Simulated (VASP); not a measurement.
# GeW (Cmcm) in VASP: single point with PBE

Aim: the single point of GeW with PBE.

All numbers are computed with VASP 6.6.1; they aren't measurements. Logs are shortened: lines on timing, memory, paths and dates and some standing lists are left out, and cuts for length are marked.

### Step 1. The cell of the first run

It takes space group Cmcm (No. 63, orthorhombic). The conventional cell has a = 3.249 Å, b = 9.530 Å, c = 4.332 Å, α = 90.00°, β = 90.00°, γ = 90.00°. Within 3.5 Å of Ge (site symmetry m2m) lie 7 W at 2.64 to 2.76 Å and 8 Ge at 3.25 to 3.45 Å. Within 3.5 Å of W (site symmetry m2m) lie 7 Ge at 2.64 to 2.76 Å and 4 W at 2.66 to 3.25 Å.

The cell was generated, and may not be a known phase.

### Step 2. Single point, PBE

Contents of INCAR:

```
SYSTEM = GeW
PREC = Accurate
ENCUT = 500
EDIFF = 1E-6
ISMEAR = 0
SIGMA = 0.2
LREAL = .FALSE.
LASPH = .TRUE.
NELM = 120
ALGO = Normal
ISIF = 2
LWAVE = .FALSE.
LCHARG = .FALSE.
GGA = PE
NBANDS = 36
GGA_COMPAT = .FALSE.
```

Contents of KPOINTS:

```
Automatic mesh
0
G
  5 5 5
  0 0 0
```

Contents of POSCAR:

```
GeW
1.0
    1.6244885989     -4.7650351697      0.0000000000
    1.6244885989      4.7650351697      0.0000000000
    0.0000000000      0.0000000000      4.3323724962
Ge W
2 2
Direct
    0.8620334453      0.1379665547      0.7500000000
    0.1379665547      0.8620334453      0.2500000000
    0.5806525529      0.4193474471      0.7500000000
    0.4193474471      0.5806525529      0.2500000000
```

Potentials or basis: VASP PAW PBE potentials, release 64 (Ge_d, W_sv).

On the command line:

```
$ cat potpaw_PBE.64/Ge_d/POTCAR potpaw_PBE.64/W_sv/POTCAR > POTCAR
$ mpirun -np 1 vasp_std > vasp.out
```

OUTCAR:

```text
SYSTEM = GeW
   PREC = Accurate
   ENCUT = 500
   EDIFF = 1E-6
   ISMEAR = 0
   LREAL = .FALSE.
   LASPH = .TRUE.
   NELM = 120
   ISIF = 2
   GGA = PE

 ion  position               nearest neighbor table
   1  0.862  0.138  0.750-   3 2.64   3 2.64   3 2.68   4 2.76   4 2.76   4 2.76   4 2.76
   2  0.138  0.862  0.250-   4 2.64   4 2.64   4 2.68   3 2.76   3 2.76   3 2.76   3 2.76
   3  0.581  0.419  0.750-   1 2.64   1 2.64   4 2.66   4 2.66   1 2.68   2 2.76   2 2.76   2 2.76
                             2 2.76
   4  0.419  0.581  0.250-   2 2.64   2 2.64   3 2.66   3 2.66   2 2.68   1 2.76   1 2.76   1 2.76
                             1 2.76

  LATTYP: Found a base centered orthorhombic cell.
 ALAT       =     3.2489771978
 B/A-ratio  =     2.9332524543
 C/A-ratio  =     1.3334573413

  Lattice vectors:

 A1 = (   1.6244885989,  -4.7650351697,   0.0000000000)
 A2 = (   1.6244885989,   4.7650351697,   0.0000000000)
 A3 = (   0.0000000000,   0.0000000000,   4.3323724962)

Analysis of symmetry for initial positions (statically):
=====================================================================
 Subroutine PRICEL returns:
 Original cell was already a primitive cell.

 Routine SETGRP: Setting up the symmetry group for a
 base centered orthorhombic supercell.

 Subroutine GETGRP returns: Found  8 space group operations
 (whereof  4 operations were pure point group operations)
 out of a pool of  8 trial point group operations.

The static configuration has the point symmetry C_2h.
 The point group associated with its full space group is D_2h.

Analysis of symmetry for dynamics (positions and initial velocities):
=====================================================================
 Subroutine PRICEL returns:
 Original cell was already a primitive cell.

 Routine SETGRP: Setting up the symmetry group for a
 base centered orthorhombic supercell.

 Subroutine GETGRP returns: Found  8 space group operations
 (whereof  4 operations were pure point group operations)
 out of a pool of  8 trial point group operations.

The dynamic configuration has the point symmetry C_2h.
 The point group associated with its full space group is D_2h.

 Subroutine INISYM returns: Found  8 space group operations
 (whereof  4 operations are pure point group operations),
 and found     1 'primitive' translations

----------------------------------------------------------------------------------------

                                     Primitive cell

  volume of cell :      67.0716

  direct lattice vectors                    reciprocal lattice vectors
     1.624488599 -4.765035170  0.000000000     0.307789172 -0.104931020  0.000000000
     1.624488599  4.765035170  0.000000000     0.307789172  0.104931020  0.000000000
     0.000000000  0.000000000  4.332372496     0.000000000  0.000000000  0.230820411

  length of vectors
     5.034334452  5.034334452  4.332372496     0.325184091  0.325184091  0.230820411

  position of ions in fractional coordinates (direct lattice)
     0.862033445  0.137966555  0.750000000
     0.137966555  0.862033445  0.250000000
     0.580652553  0.419347447  0.750000000
     0.419347447  0.580652553  0.250000000

  ion indices of the primitive-cell ions
   primitive index   ion index
                 1           1
                 2           2
                 3           3
                 4           4

----------------------------------------------------------------------------------------

 KPOINTS: Automatic mesh

Automatic generation of k-mesh.
 Grid dimensions read from file:
 generate k-points for:    5    5    5

 Generating k-lattice:

  Cartesian coordinates                     Fractional coordinates (reciprocal lattice)
     0.061557834 -0.020986204  0.000000000     0.200000000  0.000000000  0.000000000
     0.061557834  0.020986204  0.000000000     0.000000000  0.200000000  0.000000000
     0.000000000  0.000000000  0.046164082     0.000000000  0.000000000  0.200000000

  Length of vectors
     0.065036818  0.065036818  0.046164082

  Shift w.r.t. Gamma in fractional coordinates (k-lattice)
     0.000000000  0.000000000  0.000000000

 Subroutine IBZKPT returns following result:
 ===========================================

 Found     27 irreducible k-points:

 Following reciprocal coordinates:
            Coordinates               Weight
  0.000000  0.000000  0.000000      1.000000
  0.200000  0.000000  0.000000      4.000000
  0.400000  0.000000  0.000000      4.000000
  0.200000  0.200000  0.000000      2.000000
  0.400000  0.200000  0.000000      4.000000
 -0.400000  0.200000  0.000000      4.000000
[... 16 lines left out ...]
  0.400000  0.200000  0.400000      8.000000
 -0.400000  0.200000  0.400000      8.000000
 [... further k-points ...]
   k-points           NKPTS =     27   k-points in BZ     NKDIM =     27   number of bands    NBANDS=     36
   number of dos      NEDOS =    301   number of ions     NIONS =      4
   total plane-waves  NPLWV =  51200
   dimension x,y,z NGX =    40 NGY =   40 NGZ =   32
   dimension x,y,z NGXF=    80 NGYF=   80 NGZF=   64
   ions per type =               2   2
   NGX,Y,Z   is equivalent  to a cutoff of  13.21, 13.21, 12.28 a.u.
   NGXF,Y,Z  is equivalent  to a cutoff of  26.42, 26.42, 24.56 a.u.
 SYSTEM =  GeW
   PREC   = accura    normal or accurate (medium, high low for compatibility)
   ISTART =      0    job   : 0-new  1-cont  2-samecut
   ICHARG =      2    charge: 1-file 2-atom 10-const
   ISPIN  =      1    spin polarized calculation?
   LNONCOLLINEAR =      F non collinear calculations
   LSORBIT =      F    spin-orbit coupling
   LASPH  =      T    aspherical Exc in radial PAW
   ENCUT  =  500.0 eV  36.75 Ry    6.06 a.u.   9.18  9.18  7.90*2*pi/ulx,y,z
   NELM   =    120;   NELMIN=  2; NELMDL= -5     # of ELM steps
   EDIFF  = 0.1E-05   stopping-criterion for ELM
   LREAL  =      F    real-space projection
   EDIFFG = 0.1E-04   stopping-criterion for IOM
   NSW    =      0    number of steps for IOM
   IBRION =     -1    ionic relax: 0-MD 1-quasi-New 2-CG
   NFREE  =      0    steps in history (QN), initial steepest desc. (CG)
   ISIF   =      2    stress and relaxation
   ISYM   =      2    0-nonsym 1-usesym 2-fastsym
   POTIM  = 0.5000    time-step for ionic-motion
   TEBEG  =    0.0;   TEEND  =   0.0 temperature during run
   PSTRESS=    0.0 pullay stress
   NELECT =      56.0000    total number of electrons
   NUPDOWN=      -1.0000    fix difference up-down
   EMIN   =  10.00;   EMAX   =-10.00  energy-range for DOS
   EFERMI =   0.00;   METHOD = LEGACY
   ISMEAR =     0;   SIGMA  =   0.20  broadening in eV -4-tet -1-fermi 0-gaus
   EFERMI_NEDOS =   21; number of points for ismear=-14 and -15
   IALGO  =     38    algorithm
   IMIX   =      4    mixing-type and parameters
     AMIX     =   0.40;   BMIX     =  1.00
     AMIX_MAG =   1.60;   BMIX_MAG =  1.00
  volume/ion in A,a.u.               =      16.77       113.16
  Fermi-wavevector in a.u.,A,eV,Ry     =   1.541551  2.913110 32.332619  2.376380
  Thomas-Fermi vector in A             =   2.647481
   LORBIT       =      0    0 simple, 1 ext, 2 COOP (PROOUT), +10 PAW based schemes
   GGA     = PE    functional components
   LHFCALC =     F    Hartree Fock is set to
   AEXX    =    0.0000 exact exchange contribution
   IVDW    =     0    specifies the selected vdW correction
   LEPSILON=     F    determine dielectric tensor
   LRPA    =     F    only Hartree local field effects (RPA)
 non-spin polarized calculation
 Gauss-broadening in eV      SIGMA  =   0.20
  energy-cutoff  :      500.00
  volume of cell :       67.07
 maximum number of plane-waves:      1718
 NGX is ok and might be reduce to    40

 number of electron      55.9999978 magnetization

 Free energy of the ion-electron system (eV)
  ---------------------------------------------------
  ext. energy  EPLUGINS =         0.00000000
  ---------------------------------------------------
  free energy    TOTEN  =       -33.67065789 eV

  energy without entropy =      -33.63614844  energy(sigma->0) =      -33.65340317

 E-fermi :   8.9700     XC(G=0): -12.5287

 val. band max:        8.9621746693   @ k =  -0.2000   0.2000   0.0000
 cond. band min:       8.9978082989   @ k =   0.4000   0.2000   0.2000
 fundamental gap:      0.0356336296
 Fermi energy:         8.9699568736

 k-point     1 :       0.0000    0.0000    0.0000
  band No.  band energies     occupation
      1     -64.9014      2.00000
      2     -64.8153      2.00000
      3     -29.4389      2.00000
      4     -29.2523      2.00000
      5     -29.1316      2.00000
      6     -29.0030      2.00000
[... 28 lines left out ...]
     35      14.4525      0.00000
     36      14.5434      0.00000

 k-point     2 :       0.2000    0.0000    0.0000
  band No.  band energies     occupation
      1     -64.8992      2.00000
      2     -64.8133      2.00000
      3     -29.4314      2.00000
      4     -29.2450      2.00000
      5     -29.1955      2.00000
      6     -29.0590      2.00000
[... 28 lines left out ...]
     35      14.4699      0.00000
     36      15.2634      0.00000

 k-point     3 :       0.4000    0.0000    0.0000
  band No.  band energies     occupation
      1     -64.8957      2.00000
      2     -64.8102      2.00000
      3     -29.4191      2.00000
      4     -29.2975      2.00000
      5     -29.2328      2.00000
      6     -29.1484      2.00000
[... 28 lines left out ...]
     35      13.6448      0.00000
     36      15.6454      0.00000
[... 742 lines left out ...]
 k-point    23 :       0.4000    0.2000    0.4000
  band No.  band energies     occupation
      1     -64.8662      2.00000
      2     -64.8398      2.00000
      3     -29.4044      2.00000
      4     -29.3448      2.00000
      5     -29.2449      2.00000
      6     -29.1988      2.00000
[... 28 lines left out ...]
     35      14.0032      0.00000
     36      14.7931      0.00000

 k-point    24 :      -0.4000    0.2000    0.4000
  band No.  band energies     occupation
      1     -64.8696      2.00000
      2     -64.8431      2.00000
      3     -29.4176      2.00000
      4     -29.3569      2.00000
      5     -29.1483      2.00000
      6     -29.1058      2.00000
[... 28 lines left out ...]
     35      15.0883      0.00000
     36      15.4340      0.00000

 [... further k-points ...]
[... 5 lines left out ...]
  --------------------------------------------------------------------------------------
  -------------------------------------------------------------------------------------
  Total        0.1363074      0.2636057      0.3300614      0.0000000      0.0000000      0.0000000
  in kB        3.2560526      6.2969010      7.8843657      0.0000000      0.0000000      0.0000000
  external PRESSURE =       5.8124398 kB  Pullay stress =       0.0000000 kB

 VOLUME and BASIS-vectors are now :
 -----------------------------------------------------------------------------
  energy-cutoff  :      500.00
  volume of cell :       67.07
      direct lattice vectors                 reciprocal lattice vectors
     1.624488599 -4.765035170  0.000000000     0.307789172 -0.104931020  0.000000000
     1.624488599  4.765035170  0.000000000     0.307789172  0.104931020  0.000000000
     0.000000000  0.000000000  4.332372496     0.000000000  0.000000000  0.230820411

 POSITION                                       TOTAL-FORCE (eV/Angst)
 -----------------------------------------------------------------------------------
      1.62449     -3.45020      3.24928         0.000000      0.015280     -0.000000
      1.62449      3.45020      1.08309         0.000000     -0.015280      0.000000
      1.62449     -0.76862      3.24928         0.000000     -0.015030      0.000000
      1.62449      0.76862      1.08309         0.000000      0.015030     -0.000000
 -----------------------------------------------------------------------------------
    total drift:                                0.000000      0.000000     -0.000000

  FREE ENERGIE OF THE ION-ELECTRON SYSTEM (eV)
  ---------------------------------------------------
  free  energy   TOTEN  =       -33.6706578873 eV

  energy  without entropy=      -33.6361484440  energy(sigma->0) =      -33.65340317
```

Run time: 68 s. Hardware: 1 thread of Intel Xeon (Emerald Rapids), shared host; peak memory 0.24 GiB.

What came out:

```yaml
Free_energy: -33.6707 eV
Pressure: 0.6 GPa
Largest_force: 0.015 eV/Å
Band_gap_on_the_k_mesh: zero (bands 28 and 29 overlap by 1.20 eV)
```

Forces on the atoms (eV/Å):
```
Ge   0.000  0.015  0.000
Ge   0.000 -0.015  0.000
W    0.000 -0.015  0.000
W    0.000  0.015  0.000
```

Levels at points of the mesh, in eV from the Fermi level:
```
           k point  band 25  band 26  band 27  band 28  band 29  band 30  band 31  band 32
(0.00, 0.00, 0.00)    -2.12    -0.76    -0.62    -0.38    -0.03     1.35     1.93     2.20
```

Caveat: the k points lie up to 0.41 Å⁻¹ apart, too coarse for converged energies and pressures of a metal; spin-orbit coupling is left out, which moves the levels of the heavy elements.

The gap in the log of VASP goes by the Fermi energy; the results here count the filled bands.